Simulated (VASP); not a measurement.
# B3Pd (Fd-3m) in VASP: relaxation of cell and atoms with PBE

Aim: the relaxation of cell and atoms of B3Pd with PBE.

Program: VASP 6.6.1. These are calculated values, not measurements. Logs are shortened: lines on timing, memory, paths and dates and some standing lists are left out, and cuts for length are marked.

## Step 1: The cell of the first run

It takes space group Fd-3m (No. 227, cubic). Conventional cell: a = 6.763 Å, b = 6.763 Å, c = 6.763 Å, α = 90.00°, β = 90.00°, γ = 90.00°. Within 2.0 Å of B (site symmetry -3m) lie 2 B at 1.46 Å. Within 2.0 Å of B (site symmetry -43m) lie 4 B at 1.46 Å. Pd (site symmetry -43m) has 22 B at 2.80 to 3.38 Å and 4 Pd at 2.93 Å within 3.7 Å.

The cell was generated, and may not be a known phase.

## Step 2: Relaxation of cell and atoms, PBE

File INCAR:

```
SYSTEM = B3Pd
ALGO     = Normal         ! electronic algorithm
EDIFF    = 1E-7           ! SCF threshold, eV
EDIFFG   = -0.08          ! ionic threshold
ENCUT    = 500            ! plane-wave cutoff, eV
GGA      = PE             ! functional
GGA_COMPAT= .FALSE.      
IBRION   = 2              ! ionic algorithm
ISIF     = 3              ! what is computed and relaxed
ISMEAR   = 0              ! smearing method
LASPH    = .TRUE.         ! aspherical terms in the spheres
LCHARG   = .FALSE.        ! write CHGCAR
LREAL    = .FALSE.        ! projectors in reciprocal space
LWAVE    = .FALSE.        ! write WAVECAR
NELM     = 120            ! most SCF steps
NELMIN   = 4            
NSW      = 36             ! ionic steps
PREC     = Accurate       ! precision mode
SIGMA    = 0.2            ! smearing width, eV
```

File KPOINTS:

```
k-points
0
G
  4 4 4
  0 0 0
```

File POSCAR:

```
B3Pd
1.0
    0.0000000000      3.3817403700      3.3817403700
    3.3817403700      0.0000000000      3.3817403700
    3.3817403700      3.3817403700      0.0000000000
B Pd
6 2
Direct
    0.6250000000      0.6250000000      0.6250000000
    0.6250000000      0.6250000000      0.1250000000
    0.6250000000      0.1250000000      0.6250000000
    0.1250000000      0.6250000000      0.6250000000
    0.7500000000      0.7500000000      0.7500000000
    0.5000000000      0.5000000000      0.5000000000
    0.0000000000      0.0000000000      0.0000000000
    0.2500000000      0.2500000000      0.2500000000
```

Potentials or basis: VASP PAW PBE potentials, release 64 (B, Pd).

Launch:

```console
$ cat potpaw_PBE.64/B/POTCAR potpaw_PBE.64/Pd/POTCAR > POTCAR
$ mpirun -np 1 vasp_std > vasp.out
```

OUTCAR:

```text
SYSTEM = B3Pd
   EDIFF = 1E-7
   EDIFFG = -0.08
   ENCUT = 500
   GGA = PE
   IBRION = 2
   ISIF = 3
   ISMEAR = 0
   LASPH = .TRUE.
   LREAL = .FALSE.
   NELM = 120
   NELMIN = 4
   NSW = 36
   PREC = Accurate

 ion  position               nearest neighbor table
   1  0.625  0.625  0.625-   5 1.46   6 1.46   8 2.80   8 2.80   8 2.80   7 2.80   7 2.80   7 2.80

   2  0.625  0.625  0.125-   5 1.46   6 1.46   8 2.80   8 2.80   7 2.80   7 2.80   7 2.80   8 2.80

   3  0.625  0.125  0.625-   5 1.46   6 1.46   8 2.80   8 2.80   7 2.80   7 2.80   7 2.80   8 2.80

   4  0.125  0.625  0.625-   5 1.46   6 1.46   8 2.80   8 2.80   7 2.80   7 2.80   7 2.80   8 2.80

   5  0.750  0.750  0.750-   1 1.46   2 1.46   3 1.46   4 1.46
   6  0.500  0.500  0.500-   1 1.46   2 1.46   3 1.46   4 1.46
   7  0.000  0.000  0.000-   2 2.80   3 2.80   2 2.80   4 2.80   3 2.80   4 2.80   1 2.80   1 2.80
                             1 2.80   2 2.80   3 2.80   4 2.80   8 2.93   8 2.93   8 2.93   8 2.93
   8  0.250  0.250  0.250-   3 2.80   4 2.80   2 2.80   4 2.80   2 2.80   3 2.80   1 2.80   4 2.80
                             1 2.80   1 2.80   2 2.80   3 2.80   7 2.93   7 2.93   7 2.93   7 2.93

  LATTYP: Found a face centered cubic cell.
 ALAT       =     6.7634807400

  Lattice vectors:

 A1 = (   0.0000000000,   3.3817403700,   3.3817403700)
 A2 = (   3.3817403700,   0.0000000000,   3.3817403700)
 A3 = (   3.3817403700,   3.3817403700,   0.0000000000)

Analysis of symmetry for initial positions (statically):
=====================================================================
 Subroutine PRICEL returns:
 Original cell was already a primitive cell.

 Routine SETGRP: Setting up the symmetry group for a
 face centered cubic supercell.

 Subroutine GETGRP returns: Found 48 space group operations
 (whereof 24 operations were pure point group operations)
 out of a pool of 48 trial point group operations.

The static configuration has the point symmetry T_d .
 The point group associated with its full space group is O_h .

Analysis of symmetry for dynamics (positions and initial velocities):
=====================================================================
 Subroutine PRICEL returns:
 Original cell was already a primitive cell.

 Routine SETGRP: Setting up the symmetry group for a
 face centered cubic supercell.

 Subroutine GETGRP returns: Found 48 space group operations
 (whereof 24 operations were pure point group operations)
 out of a pool of 48 trial point group operations.

The dynamic configuration has the point symmetry T_d .
 The point group associated with its full space group is O_h .

 Subroutine INISYM returns: Found 48 space group operations
 (whereof 24 operations are pure point group operations),
 and found     1 'primitive' translations

----------------------------------------------------------------------------------------

                                     Primitive cell

  volume of cell :      77.3483

  direct lattice vectors                    reciprocal lattice vectors
     0.000000000  3.381740370  3.381740370    -0.147852864  0.147852864  0.147852864
     3.381740370  0.000000000  3.381740370     0.147852864 -0.147852864  0.147852864
     3.381740370  3.381740370  0.000000000     0.147852864  0.147852864 -0.147852864

  length of vectors
     4.782503096  4.782503096  4.782503096     0.256088673  0.256088673  0.256088673

  position of ions in fractional coordinates (direct lattice)
     0.625000000  0.625000000  0.625000000
     0.625000000  0.625000000  0.125000000
     0.625000000  0.125000000  0.625000000
     0.125000000  0.625000000  0.625000000
     0.750000000  0.750000000  0.750000000
     0.500000000  0.500000000  0.500000000
     0.000000000  0.000000000  0.000000000
     0.250000000  0.250000000  0.250000000

  ion indices of the primitive-cell ions
   primitive index   ion index
                 1           1
                 2           2
                 3           3
                 4           4
                 5           5
                 6           6
                 7           7
                 8           8

----------------------------------------------------------------------------------------

 KPOINTS: k-points

Automatic generation of k-mesh.
 Grid dimensions read from file:
 generate k-points for:    4    4    4

 Generating k-lattice:

  Cartesian coordinates                     Fractional coordinates (reciprocal lattice)
    -0.036963216  0.036963216  0.036963216     0.250000000  0.000000000  0.000000000
     0.036963216 -0.036963216  0.036963216     0.000000000  0.250000000  0.000000000
     0.036963216  0.036963216 -0.036963216     0.000000000  0.000000000  0.250000000

  Length of vectors
     0.064022168  0.064022168  0.064022168

  Shift w.r.t. Gamma in fractional coordinates (k-lattice)
     0.000000000  0.000000000  0.000000000

 Subroutine IBZKPT returns following result:
 ===========================================

 Found      8 irreducible k-points:

 Following reciprocal coordinates:
            Coordinates               Weight
  0.000000  0.000000  0.000000      1.000000
  0.250000  0.000000  0.000000      8.000000
  0.500000  0.000000  0.000000      4.000000
  0.250000  0.250000  0.000000      6.000000
  0.500000  0.250000  0.000000     24.000000
 -0.250000  0.250000  0.000000     12.000000
  0.500000  0.500000  0.000000      3.000000
 -0.250000  0.500000  0.250000      6.000000
   k-points           NKPTS =      8   k-points in BZ     NKDIM =      8   number of bands    NBANDS=     24
   number of dos      NEDOS =    301   number of ions     NIONS =      8
   total plane-waves  NPLWV =  46656
   dimension x,y,z NGX =    36 NGY =   36 NGZ =   36
   dimension x,y,z NGXF=    72 NGYF=   72 NGZF=   72
   ions per type =               6   2
   NGX,Y,Z   is equivalent  to a cutoff of  12.51, 12.51, 12.51 a.u.
   NGXF,Y,Z  is equivalent  to a cutoff of  25.03, 25.03, 25.03 a.u.
 SYSTEM =  B3Pd
   PREC   = accura    normal or accurate (medium, high low for compatibility)
   ISTART =      0    job   : 0-new  1-cont  2-samecut
   ICHARG =      2    charge: 1-file 2-atom 10-const
   ISPIN  =      1    spin polarized calculation?
   LNONCOLLINEAR =      F non collinear calculations
   LSORBIT =      F    spin-orbit coupling
   LASPH  =      T    aspherical Exc in radial PAW
   ENCUT  =  500.0 eV  36.75 Ry    6.06 a.u.   8.72  8.72  8.72*2*pi/ulx,y,z
   NELM   =    120;   NELMIN=  4; NELMDL= -5     # of ELM steps
   EDIFF  = 0.1E-06   stopping-criterion for ELM
   LREAL  =      F    real-space projection
   EDIFFG = -.8E-01   stopping-criterion for IOM
   NSW    =     36    number of steps for IOM
   IBRION =      2    ionic relax: 0-MD 1-quasi-New 2-CG
   NFREE  =      1    steps in history (QN), initial steepest desc. (CG)
   ISIF   =      3    stress and relaxation
   ISYM   =      2    0-nonsym 1-usesym 2-fastsym
   POTIM  = 0.5000    time-step for ionic-motion
   TEBEG  =    0.0;   TEEND  =   0.0 temperature during run
   PSTRESS=    0.0 pullay stress
   NELECT =      38.0000    total number of electrons
   NUPDOWN=      -1.0000    fix difference up-down
   EMIN   =  10.00;   EMAX   =-10.00  energy-range for DOS
   EFERMI =   0.00;   METHOD = LEGACY
   ISMEAR =     0;   SIGMA  =   0.20  broadening in eV -4-tet -1-fermi 0-gaus
   EFERMI_NEDOS =   21; number of points for ismear=-14 and -15
   IALGO  =     38    algorithm
   IMIX   =      4    mixing-type and parameters
     AMIX     =   0.40;   BMIX     =  1.00
     AMIX_MAG =   1.60;   BMIX_MAG =  1.00
  volume/ion in A,a.u.               =       9.67        65.25
  Fermi-wavevector in a.u.,A,eV,Ry     =   1.291772  2.441095 22.703690  1.668674
  Thomas-Fermi vector in A             =   2.423521
   LORBIT       =      0    0 simple, 1 ext, 2 COOP (PROOUT), +10 PAW based schemes
   GGA     = PE    functional components
   LHFCALC =     F    Hartree Fock is set to
   AEXX    =    0.0000 exact exchange contribution
   IVDW    =     0    specifies the selected vdW correction
   LEPSILON=     F    determine dielectric tensor
   LRPA    =     F    only Hartree local field effects (RPA)
 conjugate gradient relaxation of ions
 non-spin polarized calculation
 Gauss-broadening in eV      SIGMA  =   0.20
  energy-cutoff  :      500.00
  volume of cell :       77.35
 maximum number of plane-waves:      1989
 NGX is ok and might be reduce to    36

--------------------------------------- Ionic step        1  -------------------------------------------

 number of electron      37.9999991 magnetization

 Free energy of the ion-electron system (eV)
  ---------------------------------------------------
  ext. energy  EPLUGINS =         0.00000000
  ---------------------------------------------------
  free energy    TOTEN  =       -40.28008551 eV

  energy without entropy =      -40.22952649  energy(sigma->0) =      -40.25480600

------------------------ aborting loop because EDIFF is reached ----------------------------------------

  FORCE on cell =-STRESS in cart. coord.  units (eV):
  Direction    XX          YY          ZZ          XY          YZ          ZX
  --------------------------------------------------------------------------------------
  -------------------------------------------------------------------------------------
  Total       17.6941726     17.6941726     17.6941726      0.0000000      0.0000000      0.0000000
  in kB      366.5135714    366.5135714    366.5135714      0.0000000      0.0000000      0.0000000
  external PRESSURE =     366.5135714 kB  Pullay stress =       0.0000000 kB
[... 69 lines left out ...]
  energy  without entropy=      -41.9343130314  energy(sigma->0) =      -41.97667188

--------------------------------------- Ionic step        3  -------------------------------------------

 number of electron      38.0000011 magnetization

 Free energy of the ion-electron system (eV)
  ---------------------------------------------------
  ext. energy  EPLUGINS =         0.00000000
  ---------------------------------------------------
  free energy    TOTEN  =       -42.18428838 eV

  energy without entropy =      -42.11655338  energy(sigma->0) =      -42.15042088

 E-fermi :   4.9156     XC(G=0): -10.8182

 val. band max:        4.8034050537   @ k =   0.5000   0.0000   0.0000
 cond. band min:       4.9791847534   @ k =  -0.2500   0.2500   0.0000
 fundamental gap:      0.1757796997
 Fermi energy:         4.9155785704

 k-point     1 :       0.0000    0.0000    0.0000
  band No.  band energies     occupation
      1      -7.4492      2.00000
      2      -4.1792      2.00000
      3      -1.3429      2.00000
      4      -1.3429      2.00000
      5      -1.3429      2.00000
      6      -0.4277      2.00000
[... 240 lines left out ...]
  FREE ENERGIE OF THE ION-ELECTRON SYSTEM (eV)
  ---------------------------------------------------
  free  energy   TOTEN  =       -42.1842883799 eV

  energy  without entropy=      -42.1165533844  energy(sigma->0) =      -42.15042088

 reached required accuracy - stopping structural energy minimisation
```

It took 39 s on 1 thread of Intel Xeon 8481C, shared host; peak memory 0.21 GiB.

What came out:

```
Free energy                           : -42.1843 eV
Relaxed volume                        : 12.13 Å³/atom
Relaxed cell                          : a = 5.159 Å, b = 5.159 Å, c = 5.159 Å, α = 60.00°, β = 60.00°, γ = 60.00°
Space group after relaxing (to 0.1 Å) : Fd-3m (No. 227)
Energy gained by relaxing             : 238.0 meV/atom
Ionic steps                           : 3
Pressure after relaxing               : 0.3 GPa
Band gap on the k mesh                : zero (bands 19 and 20 overlap by 0.56 eV)
```

Step by step:
```csv
step,energy change (eV),largest force (eV/Å),pressure (GPa),volume (Å³)
1,0.0000,0.0000,36.65,77.35
2,-1.7389,0.0000,-6.64,104.84
3,-1.9042,0.0000,0.26,97.08
```

Final structure:
```cif
data_structure
_symmetry_space_group_name_H-M 'P 1'
_symmetry_Int_Tables_number 1
_cell_length_a 5.1588
_cell_length_b 5.1588
_cell_length_c 5.1588
_cell_angle_alpha 60.000
_cell_angle_beta 60.000
_cell_angle_gamma 60.000
_cell_volume 97.08
loop_
_atom_site_label
_atom_site_type_symbol
_atom_site_fract_x
_atom_site_fract_y
_atom_site_fract_z
_atom_site_occupancy
B1 B 0.62500 0.62500 0.62500 1
B2 B 0.62500 0.62500 0.12500 1
B3 B 0.62500 0.12500 0.62500 1
B4 B 0.12500 0.62500 0.62500 1
B5 B 0.75000 0.75000 0.75000 1
B6 B 0.50000 0.50000 0.50000 1
Pd1 Pd 0.00000 0.00000 0.00000 1
Pd2 Pd 0.25000 0.25000 0.25000 1
```

Caveat: the k points lie up to 0.37 Å⁻¹ apart in the final cell, too coarse for converged energies and pressures of a metal; the volume moved by over 15 % at a fixed basis, so the end points are rough.

The gap in the log of VASP goes by the Fermi energy; the results here count the filled bands.